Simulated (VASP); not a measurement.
Here is a VASP 6.6.1 calculation.

Contents of INCAR:

```
SYSTEM = Li3Be2
PREC = Accurate
ENCUT = 600
EDIFF = 1E-6
ISMEAR = 0
SIGMA = 0.1
LREAL = .FALSE.
LASPH = .TRUE.
NELM = 100
ALGO = Normal
ISIF = 3
LWAVE = .FALSE.
LCHARG = .FALSE.
GGA = PE
IBRION = 2
NSW = 100
EDIFFG = -0.01
```

KPOINTS

```
regular mesh
0
G
  8 8 8
  0 0 0
```

POSCAR

```
Li3Be2
1.0
    0.0000000000      4.4654391921      4.4654391921
    4.4654391921      0.0000000000      4.4654391921
    4.4654391921      4.4654391921      0.0000000000
Li Be
6 4
Direct
    0.6250000000      0.6250000000      0.6250000000
    0.6250000000      0.6250000000      0.1250000000
    0.6250000000      0.1250000000      0.6250000000
    0.1250000000      0.6250000000      0.6250000000
    0.2500000000      0.2500000000      0.2500000000
    0.0000000000      0.0000000000      0.0000000000
    0.1250000000      0.1250000000      0.1250000000
    0.1250000000      0.1250000000      0.6250000000
    0.1250000000      0.6250000000      0.1250000000
    0.6250000000      0.1250000000      0.1250000000
```

Potentials or basis: VASP PAW PBE potentials, release 64 (Li_sv, Be).

The run is started by

```bash
$ cat potpaw_PBE.64/Li_sv/POTCAR potpaw_PBE.64/Be/POTCAR > POTCAR
$ mpirun -np 1 vasp_std > vasp.out
```

Task: Estimate the relaxed cell.

Result: a = 6.343 Å, b = 6.343 Å, c = 6.343 Å, α = 60.00°, β = 60.00°, γ = 60.00°.

Task: Predict the space group after relaxing (to 0.1 Å).

Result: Fd-3m (No. 227).

Task: What does it give for the band gap on the k mesh?

Result: Zero (bands 13 and 14 overlap by 1.94 eV).

The path:
| step | energy change (eV) | largest force (eV/Å) | pressure (GPa) | volume (Å³) |
| --- | --- | --- | --- | --- |
| 1 | 0.0000 | 0.0000 | 0.29 | 178.08 |
| 2 | -0.0013 | 0.0000 | 0.21 | 178.92 |
| 3 | -0.0027 | 0.0000 | 0.07 | 180.44 |

Caveat: the cutoff is under 1.25 times the usual one of these potentials, so pressure, stress and relaxed cells hold a basis-set (Pulay) error.

The PBE cell relaxation behind this (10 atoms in its input) needed 2.1 min of wall time on one MPI rank of AMD EPYC 9R45 (Zen 5). The host was shared with other jobs, which can slow a run.
